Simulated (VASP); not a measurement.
# ReB (Fm-3m) in VASP: relaxation of cell and atoms with PBE

Aim: the relaxation of cell and atoms of ReB with PBE.

Everything below comes from runs of VASP 6.6.1. Logs are shortened: lines on timing, memory, paths and dates and some standing lists are left out, and cuts for length are marked.

**1. The cell of the first run**

Symmetry: Fm-3m, No. 225, cubic system. Conventional cell: a = 4.420 Å, b = 4.420 Å, c = 4.420 Å, α = 90.00°, β = 90.00°, γ = 90.00°. Re (site symmetry m-3m) has 6 B at 2.21 Å within 2.9 Å. B (site symmetry m-3m) has 6 Re at 2.21 Å within 2.9 Å.

**2. Relaxation of cell and atoms, PBE**

Input file INCAR:

```
SYSTEM = ReB
PREC = Accurate ; ENCUT = 600
EDIFF = 1E-7 ; ISMEAR = 0
SIGMA = 0.1 ; LREAL = .FALSE.
LASPH = .TRUE. ; NELM = 120
ALGO = Normal ; ISIF = 3
LWAVE = .FALSE. ; LCHARG = .FALSE.
GGA = PE ; IBRION = 2
NSW = 100 ; EDIFFG = -0.01
GGA_COMPAT = .FALSE. ; NELMIN = 4
```

Input file KPOINTS:

```
regular mesh
0
G
  22 22 22
  0 0 0
```

Input file POSCAR:

```
ReB
1.0
    0.0000000000      2.2100240332      2.2100240332
    2.2100240332      0.0000000000      2.2100240332
    2.2100240332      2.2100240332      0.0000000000
Re B
1 1
Direct
    0.0000000000      0.0000000000      0.0000000000
    0.5000000000      0.5000000000      0.5000000000
```

Potentials or basis: VASP PAW PBE potentials, release 64 (Re, B).

On the command line:

```
cat potpaw_PBE.64/Re/POTCAR potpaw_PBE.64/B/POTCAR > POTCAR
mpirun -np 1 vasp_std > vasp.out
```

OUTCAR:

```text
SYSTEM = ReB
   PREC = Accurate
   ENCUT = 600
   EDIFF = 1E-7
   ISMEAR = 0
   LREAL = .FALSE.
   LASPH = .TRUE.
   NELM = 120
   ISIF = 3
   GGA = PE
   IBRION = 2
   NSW = 100
   EDIFFG = -0.01
   NELMIN = 4

 ion  position               nearest neighbor table
   1  0.000  0.000  0.000-   2 2.21   2 2.21   2 2.21   2 2.21   2 2.21   2 2.21
   2  0.500  0.500  0.500-   1 2.21   1 2.21   1 2.21   1 2.21   1 2.21   1 2.21

  LATTYP: Found a face centered cubic cell.
 ALAT       =     4.4200480664

  Lattice vectors:

 A1 = (   0.0000000000,   2.2100240332,   2.2100240332)
 A2 = (   2.2100240332,   0.0000000000,   2.2100240332)
 A3 = (   2.2100240332,   2.2100240332,   0.0000000000)

Analysis of symmetry for initial positions (statically):
=====================================================================
 Subroutine PRICEL returns:
 Original cell was already a primitive cell.

 Routine SETGRP: Setting up the symmetry group for a
 face centered cubic supercell.

 Subroutine GETGRP returns: Found 48 space group operations
 (whereof 48 operations were pure point group operations)
 out of a pool of 48 trial point group operations.

The static configuration has the point symmetry O_h .

Analysis of symmetry for dynamics (positions and initial velocities):
=====================================================================
 Subroutine PRICEL returns:
 Original cell was already a primitive cell.

 Routine SETGRP: Setting up the symmetry group for a
 face centered cubic supercell.

 Subroutine GETGRP returns: Found 48 space group operations
 (whereof 48 operations were pure point group operations)
 out of a pool of 48 trial point group operations.

The dynamic configuration has the point symmetry O_h .

 Subroutine INISYM returns: Found 48 space group operations
 (whereof 48 operations are pure point group operations),
 and found     1 'primitive' translations

----------------------------------------------------------------------------------------

                                     Primitive cell

  volume of cell :      21.5884

  direct lattice vectors                    reciprocal lattice vectors
     0.000000000  2.210024033  2.210024033    -0.226241884  0.226241884  0.226241884
     2.210024033  0.000000000  2.210024033     0.226241884 -0.226241884  0.226241884
     2.210024033  2.210024033  0.000000000     0.226241884  0.226241884 -0.226241884

  length of vectors
     3.125445961  3.125445961  3.125445961     0.391862437  0.391862437  0.391862437

  position of ions in fractional coordinates (direct lattice)
     0.000000000  0.000000000  0.000000000
     0.500000000  0.500000000  0.500000000

  ion indices of the primitive-cell ions
   primitive index   ion index
                 1           1
                 2           2

----------------------------------------------------------------------------------------

 KPOINTS: regular mesh

Automatic generation of k-mesh.
 Grid dimensions read from file:
 generate k-points for:   22   22   22

 Generating k-lattice:

  Cartesian coordinates                     Fractional coordinates (reciprocal lattice)
    -0.010283722  0.010283722  0.010283722     0.045454545  0.000000000  0.000000000
     0.010283722 -0.010283722  0.010283722     0.000000000  0.045454545  0.000000000
     0.010283722  0.010283722 -0.010283722     0.000000000  0.000000000  0.045454545

  Length of vectors
     0.017811929  0.017811929  0.017811929

  Shift w.r.t. Gamma in fractional coordinates (k-lattice)
     0.000000000  0.000000000  0.000000000

 Subroutine IBZKPT returns following result:
 ===========================================

 Found    328 irreducible k-points:

 Following reciprocal coordinates:
            Coordinates               Weight
  0.000000  0.000000  0.000000      1.000000
  0.045455  0.000000  0.000000      8.000000
  0.090909  0.000000  0.000000      8.000000
  0.136364  0.000000  0.000000      8.000000
  0.181818  0.000000  0.000000      8.000000
  0.227273  0.000000  0.000000      8.000000
[... 16 lines left out ...]
  0.500000  0.045455  0.000000     24.000000
 -0.454545  0.045455  0.000000     24.000000
 [... further k-points ...]
   k-points           NKPTS =    328   k-points in BZ     NKDIM =    328   number of bands    NBANDS=      9
   number of dos      NEDOS =    301   number of ions     NIONS =      2
   total plane-waves  NPLWV =  21952
   dimension x,y,z NGX =    28 NGY =   28 NGZ =   28
   dimension x,y,z NGXF=    56 NGYF=   56 NGZF=   56
   ions per type =               1   1
   NGX,Y,Z   is equivalent  to a cutoff of  14.89, 14.89, 14.89 a.u.
   NGXF,Y,Z  is equivalent  to a cutoff of  29.79, 29.79, 29.79 a.u.
 SYSTEM =  ReB
   PREC   = accura    normal or accurate (medium, high low for compatibility)
   ISTART =      0    job   : 0-new  1-cont  2-samecut
   ICHARG =      2    charge: 1-file 2-atom 10-const
   ISPIN  =      1    spin polarized calculation?
   LNONCOLLINEAR =      F non collinear calculations
   LSORBIT =      F    spin-orbit coupling
   LASPH  =      T    aspherical Exc in radial PAW
   ENCUT  =  600.0 eV  44.10 Ry    6.64 a.u.   6.24  6.24  6.24*2*pi/ulx,y,z
   NELM   =    120;   NELMIN=  4; NELMDL= -5     # of ELM steps
   EDIFF  = 0.1E-06   stopping-criterion for ELM
   LREAL  =      F    real-space projection
   EDIFFG = -.1E-01   stopping-criterion for IOM
   NSW    =    100    number of steps for IOM
   IBRION =      2    ionic relax: 0-MD 1-quasi-New 2-CG
   NFREE  =      1    steps in history (QN), initial steepest desc. (CG)
   ISIF   =      3    stress and relaxation
   ISYM   =      2    0-nonsym 1-usesym 2-fastsym
   POTIM  = 0.5000    time-step for ionic-motion
   TEBEG  =    0.0;   TEEND  =   0.0 temperature during run
   PSTRESS=    0.0 pullay stress
   NELECT =      10.0000    total number of electrons
   NUPDOWN=      -1.0000    fix difference up-down
   EMIN   =  10.00;   EMAX   =-10.00  energy-range for DOS
   EFERMI =   0.00;   METHOD = LEGACY
   ISMEAR =     0;   SIGMA  =   0.10  broadening in eV -4-tet -1-fermi 0-gaus
   EFERMI_NEDOS =   21; number of points for ismear=-14 and -15
   IALGO  =     38    algorithm
   IMIX   =      4    mixing-type and parameters
     AMIX     =   0.40;   BMIX     =  1.00
     AMIX_MAG =   1.60;   BMIX_MAG =  1.00
  volume/ion in A,a.u.               =      10.79        72.84
  Fermi-wavevector in a.u.,A,eV,Ry     =   1.266683  2.393683 21.830344  1.604485
  Thomas-Fermi vector in A             =   2.399871
   LORBIT       =      0    0 simple, 1 ext, 2 COOP (PROOUT), +10 PAW based schemes
   GGA     = PE    functional components
   LHFCALC =     F    Hartree Fock is set to
   AEXX    =    0.0000 exact exchange contribution
   IVDW    =     0    specifies the selected vdW correction
   LEPSILON=     F    determine dielectric tensor
   LRPA    =     F    only Hartree local field effects (RPA)
 conjugate gradient relaxation of ions
 non-spin polarized calculation
 Gauss-broadening in eV      SIGMA  =   0.10
  energy-cutoff  :      600.00
  volume of cell :       21.59
 maximum number of plane-waves:       736
 NGX is ok and might be reduce to    28

--------------------------------------- Ionic step        1  -------------------------------------------

 number of electron      10.0000000 magnetization

 Free energy of the ion-electron system (eV)
  ---------------------------------------------------
  ext. energy  EPLUGINS =         0.00000000
  ---------------------------------------------------
  free energy    TOTEN  =       -18.68591252 eV

  energy without entropy =      -18.67800953  energy(sigma->0) =      -18.68196102

------------------------ aborting loop because EDIFF is reached ----------------------------------------

  FORCE on cell =-STRESS in cart. coord.  units (eV):
  Direction    XX          YY          ZZ          XY          YZ          ZX
  --------------------------------------------------------------------------------------
  -------------------------------------------------------------------------------------
  Total        0.1182921      0.1182921      0.1182921     -0.0000000      0.0000000      0.0000000
  in kB        8.7790085      8.7790085      8.7790085     -0.0000000      0.0000000      0.0000000
  external PRESSURE =       8.7790085 kB  Pullay stress =       0.0000000 kB

 VOLUME and BASIS-vectors are now :
 -----------------------------------------------------------------------------
  energy-cutoff  :      600.00
  volume of cell :       21.59
      direct lattice vectors                 reciprocal lattice vectors
     0.000000000  2.210024033  2.210024033    -0.226241884  0.226241884  0.226241884
     2.210024033  0.000000000  2.210024033     0.226241884 -0.226241884  0.226241884
     2.210024033  2.210024033  0.000000000     0.226241884  0.226241884 -0.226241884
[... 37 lines left out ...]
 POSITION                                       TOTAL-FORCE (eV/Angst)
 -----------------------------------------------------------------------------------
      4.43266      2.21633      2.21633        -0.000000      0.000000     -0.000000
      2.21633      2.21633      2.21633         0.000000      0.000000      0.000000
 -----------------------------------------------------------------------------------
    total drift:                                0.000000      0.000000      0.000000

  FREE ENERGIE OF THE ION-ELECTRON SYSTEM (eV)
  ---------------------------------------------------
  free  energy   TOTEN  =       -18.6853025039 eV

  energy  without entropy=      -18.6772707666  energy(sigma->0) =      -18.68128664

--------------------------------------- Ionic step        3  -------------------------------------------

 number of electron      10.0000000 magnetization

 Free energy of the ion-electron system (eV)
  ---------------------------------------------------
  ext. energy  EPLUGINS =         0.00000000
  ---------------------------------------------------
  free energy    TOTEN  =       -18.68606559 eV

  energy without entropy =      -18.67812329  energy(sigma->0) =      -18.68209444

 E-fermi :   8.3900     XC(G=0): -13.1922

 val. band max:        8.3897999523   @ k =  -0.1818   0.1818   0.0455
 cond. band min:       8.3993304245   @ k =   0.3636   0.2273   0.0909
 fundamental gap:      0.0095304722
 Fermi energy:         8.3900456820

 k-point     1 :       0.0000    0.0000    0.0000
  band No.  band energies     occupation
      1      -4.7010      2.00000
      2       5.5221      2.00000
      3       5.5221      2.00000
      4       5.5221      2.00000
      5       6.9291      2.00000
      6       6.9291      2.00000
      7      10.6542      0.00000
      8      10.6542      0.00000
      9      10.6542      0.00000

 k-point     2 :       0.0455    0.0000    0.0000
  band No.  band energies     occupation
      1      -4.6430      2.00000
      2       5.4332      2.00000
      3       5.5386      2.00000
      4       5.5386      2.00000
      5       6.7798      2.00000
      6       6.7798      2.00000
      7      10.6534      0.00000
      8      10.8961      0.00000
      9      10.8961      0.00000
[... 253 lines left out ...]
 k-point    24 :      -0.4545    0.0455    0.0000
  band No.  band energies     occupation
      1      -0.3888      2.00000
      2       1.3263      2.00000
      3       3.0308      2.00000
      4       3.0772      2.00000
      5       8.7289      0.00000
      6       8.8449      0.00000
      7      10.6334      0.00000
      8      15.7262      0.00000
      9      18.2623      0.00000

 [... further k-points ...]

------------------------ aborting loop because EDIFF is reached ----------------------------------------

  FORCE on cell =-STRESS in cart. coord.  units (eV):
  Direction    XX          YY          ZZ          XY          YZ          ZX
  --------------------------------------------------------------------------------------
  -------------------------------------------------------------------------------------
  Total        0.0032752      0.0032752      0.0032752     -0.0000000      0.0000000     -0.0000000
  in kB        0.2424282      0.2424282      0.2424282     -0.0000000      0.0000000     -0.0000000
  external PRESSURE =       0.2424282 kB  Pullay stress =       0.0000000 kB

 VOLUME and BASIS-vectors are now :
 -----------------------------------------------------------------------------
  energy-cutoff  :      600.00
  volume of cell :       21.65
      direct lattice vectors                 reciprocal lattice vectors
     0.000000000  2.211960673  2.211960673    -0.226043802  0.226043802  0.226043802
     2.211960673  0.000000000  2.211960673     0.226043802 -0.226043802  0.226043802
     2.211960673  2.211960673  0.000000000     0.226043802  0.226043802 -0.226043802

 POSITION                                       TOTAL-FORCE (eV/Angst)
 -----------------------------------------------------------------------------------
      0.00000      0.00000      0.00000         0.000000     -0.000000      0.000000
      2.21196      2.21196      2.21196        -0.000000      0.000000     -0.000000
 -----------------------------------------------------------------------------------
    total drift:                                0.000000      0.000000      0.000000

  FREE ENERGIE OF THE ION-ELECTRON SYSTEM (eV)
  ---------------------------------------------------
  free  energy   TOTEN  =       -18.6860655902 eV

  energy  without entropy=      -18.6781232884  energy(sigma->0) =      -18.68209444

 reached required accuracy - stopping structural energy minimisation
```

It took 2.7 min on 1 thread of Intel Xeon 8481C, shared host; peak memory 0.25 GiB.

What came out:

| Quantity | Value |
| --- | --- |
| Free energy | -18.6861 eV |
| Relaxed volume | 10.82 Å³/atom |
| Relaxed cell | a = 3.128 Å, b = 3.128 Å, c = 3.128 Å, α = 60.00°, β = 60.00°, γ = 60.00° |
| Space group after relaxing (to 0.1 Å) | Fm-3m (No. 225) |
| Energy gained by relaxing | 0.1 meV/atom |
| Ionic steps | 3 |
| Pressure after relaxing | 0.0 GPa |
| Band gap on the k mesh | zero (bands 5 and 6 overlap by 3.31 eV) |

The path:
| step | energy change (eV) | largest force (eV/Å) | pressure (GPa) | volume (Å³) |
| --- | --- | --- | --- | --- |
| 1 | 0.0000 | 0.0000 | 0.88 | 21.59 |
| 2 | 0.0006 | 0.0000 | -1.88 | 21.77 |
| 3 | -0.0002 | 0.0000 | 0.02 | 21.65 |

Final structure:
```cif
data_structure
_symmetry_space_group_name_H-M 'P 1'
_symmetry_Int_Tables_number 1
_cell_length_a 3.1282
_cell_length_b 3.1282
_cell_length_c 3.1282
_cell_angle_alpha 60.000
_cell_angle_beta 60.000
_cell_angle_gamma 60.000
_cell_volume 21.65
loop_
_atom_site_label
_atom_site_type_symbol
_atom_site_fract_x
_atom_site_fract_y
_atom_site_fract_z
_atom_site_occupancy
Re1 Re 0.00000 0.00000 0.00000 1
B1 B 0.50000 0.50000 0.50000 1
```

Caveat: spin-orbit coupling is left out, which moves the levels of the heavy elements.
